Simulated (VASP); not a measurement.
Runs of VASP 6.6.1 on Ta. The structure is that of space group Im-3m (No. 229), or close to it. The cells are those of the table. 

```tsv
cell	further INCAR settings	gap on the mesh (eV)	pressure (GPa)
a = 2.836, b = 2.836, c = 2.884 Å, angles 109.5, 109.5, 108.8°, 1 atom	ALGO = Fast; EDIFF = 1e-07; NBANDS = 12	none	(a)
a = 2.908, b = 2.908, c = 2.813 Å, angles 109.5, 109.5, 110.8°, 1 atom	ALGO = Fast; EDIFF = 1e-06; NBANDS = 12	none	-3.4
a = 2.777, b = 2.777, c = 2.944 Å, angles 109.5, 109.5, 107.0°, 1 atom	ALGO = Fast; EDIFF = 1e-06; NBANDS = 12	none	-2.8
a = 2.789, b = 2.789, c = 2.932 Å, angles 109.5, 109.5, 107.4°, 1 atom	ALGO = Fast; EDIFF = 1e-06; NBANDS = 12	none	-3.0
a = 2.824, b = 2.824, c = 2.896 Å, angles 109.5, 109.5, 108.4°, 1 atom	ALGO = Fast; EDIFF = 1e-07; NBANDS = 12	none	(b)
```

Alike in all rows: task single point; level PBEsol; potentials or basis VASP PAW PBE potentials, release 64 (Ta_pv); no spin polarisation; k mesh 20 × 20 × 20; cutoff (eV) 520; smearing gaussian 0.15 eV.

**Question.** Estimate the missing entries.

**Answer.** (a) -3.6; (b) -3.5.

Caveats: the PAW data sets were made with another functional, which shifts forces and pressure a little; spin-orbit coupling is left out, which moves the levels of the heavy elements; the cell stands under tension (at least some runs).

A k mesh can miss the band edges, and the runs leave out spin-orbit coupling on Ta.

A gap of «none» marks levels without a gap at the run's occupations.

Run times: 5 timed runs behind this (PBEsol single point) needed 68 to 88 s of wall time each (median 73 s), on one MPI rank of Intel Xeon 6975P-C (Granite Rapids). Launch command: `mpirun -np 1 vasp_std > vasp.out`. The hosts were shared with other jobs.
